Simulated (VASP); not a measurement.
MoH3: single point with PBE

Crystal: MoH3.

```
H Mo
1.0
    -1.50381    1.50381    2.57015
     1.50381   -1.50381    2.57015
     1.50381    1.50381   -2.57015
H Mo
3 1
Direct
  0.75000 0.25000 0.50000
  0.25000 0.75000 0.50000
  0.50000 0.50000 0.00000
  0.00000 0.00000 0.00000
```

```json
{
  "Program": "VASP 6.6.1",
  "Task": "single point",
  "Functional": "PBE",
  "Potentials or basis": "VASP PAW PBE potentials, release 64 (H, Mo_sv)",
  "Cutoff": "500 eV",
  "k mesh": "5 × 5 × 5",
  "Occupations": "gaussian, width 0.15 eV",
  "Spin": "no spin polarisation",
  "Dipole correction": "no",
  "Further INCAR settings": "ALGO = Normal; EDIFF = 1e-06; NBANDS = 16"
}
```

| Property | Result |
| --- | --- |
| Pressure | -0.1 GPa |

Stress tensor (GPa, compression positive):
```
-0.51  0.00  0.00
 0.00 -0.51  0.00
 0.00  0.00  0.61
```

Levels at points of the mesh, in eV from the Fermi level:
| k point | band 6 | band 7 | band 8 | band 9 | band 10 | band 11 |
| --- | --- | --- | --- | --- | --- | --- |
| (0.00, 0.00, 0.00) | -3.32 | -2.75 | -1.85 | -1.85 | -0.99 | 0.65 |

It took 2.9 s on 1 thread of Intel(R) Xeon(R) 6975P-C (Granite Rapids), on a shared host, peak memory 0.13 GiB.

Caveat: the k points lie up to 0.59 Å⁻¹ apart.
